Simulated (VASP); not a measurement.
A run of VASP 6.6.1 is set up as follows.

INCAR

```
SYSTEM = MgO
PREC = Accurate
ENCUT = 520
EDIFF = 1E-7
ISMEAR = 0
SIGMA = 0.1
LREAL = Auto
LASPH = .TRUE.
NELM = 60
ALGO = Normal
ISIF = 2
LWAVE = .FALSE.
LCHARG = .FALSE.
GGA = PE
ISYM = 0
NBANDS = 46
```

The input KPOINTS:

```
Automatic mesh
0
Gamma
  2 2 2
  0.5 0.5 0.5
```

The input POSCAR:

```
MgO
1.0
    4.2703000000      0.0000000000      4.2703000000
    0.0000000000     -4.2703000000      4.2703000000
    4.2703000000     -4.2703000000      0.0000000000
Mg O
8 8
Direct
    0.0000000000      0.0000000000      0.5000000000
    0.0000000000      0.5000000000      0.5000000000
    0.5000000000      0.0000000000      0.5000000000
    0.5000000000      0.5000000000      0.5000000000
    0.0000000000      0.0000000000      0.0000000000
    0.0000000000      0.5000000000      0.0000000000
    0.5000000000      0.0000000000      0.0000000000
    0.5000000000      0.5000000000      0.0000000000
    0.7500000000      0.7500000000      0.2500000000
    0.7500000000      0.2500000000      0.2500000000
    0.2500000000      0.7500000000      0.2500000000
    0.2500000000      0.2500000000      0.2500000000
    0.7500000000      0.7500000000      0.7500000000
    0.7500000000      0.2500000000      0.7500000000
    0.2500000000      0.7500000000      0.7500000000
    0.2500000000      0.2500000000      0.7500000000
```

Potentials or basis: VASP PAW PBE potentials, release 64 (Mg, O).

Launch:

```console
$ cat potpaw_PBE.64/Mg/POTCAR potpaw_PBE.64/O/POTCAR > POTCAR
$ mpirun -np 1 vasp_std > vasp.out
```

(1) Predict the band gap on the k mesh.

(2) Predict the pressure.

Results:

(1) 5.35 eV.

(2) -2.3 GPa.

Caveat: the k points lie up to 0.64 Å⁻¹ apart; a shifted mesh leaves out Γ, where band edges can lie.

The PBE single point behind this (16 atoms in its input) took 4.5 min of wall time on one MPI rank of Intel Xeon Platinum 8124M (Skylake/Cascade Lake). The host was shared with other jobs, which can slow a run.
